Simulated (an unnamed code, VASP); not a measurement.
## CuOF in VASP and in the unnamed code

```
Cu O F
1.0
     3.23041    0.00000    0.00000
    -1.61520    2.79761    0.00000
     0.00000    0.00000    3.69352
Cu O F
1 1 1
Direct
  0.66667 0.33333 0.50000
  0.33333 0.66667 0.50000
  0.00000 0.00000 0.00000
```

Change from the starting cell: species swapped into the GdPPt type (P-6m2, No. 187).

Alike in both runs: functional PBE; k mesh 18 × 18 × 14; occupations gaussian, width 0.1 eV; collinear spin.

The unnamed code relaxed the structure, and its values are those at the end. VASP's run is a single point on that final structure, the one shown.

```csv
,VASP,unnamed code
version,VASP 6.6.1,unnamed code
potentials or method,"VASP PAW PBE potentials, release 64 (Cu_sv_GW, O, F)","scalar-relativistic, plane waves, PAW"
plane-wave cutoff (eV),700,420
valence electrons in the cell,32,32
```

```csv
,VASP,unnamed code,unnamed code less VASP
gap on the k mesh at the Fermi level (eV),none,none,-
net moment per atom (μB),0.48,0.48,+0.001
size of the moment on the site where the two differ most (μB),0.26,0.28,+0.022
```

Site moments also hang on the region over which each program counts them. A gap of «none» marks a metal or a gap that the smearing closes.

Run times:

|  | VASP | unnamed code |
| --- | --- | --- |
| wall time | not given | 11 min |
| run on | 1 core | 1 thread |
| processor | Intel Xeon 6975P-C (Granite Rapids) | Intel Xeon 6975P-C (Granite Rapids) |
| launch command | `mpirun -np 1 vasp_std > vasp.out` | `dft run input.yaml --threads 1 --pin off --max-ram 2048MiB --backend cpu --events-out ev --progress --plain --runs-dir out` |

Each run was timed once on a shared host, so it is rough. The unnamed code's time covers its whole relaxation, of 15 steps. The unnamed code was a development build. These times show the scale of the cost.
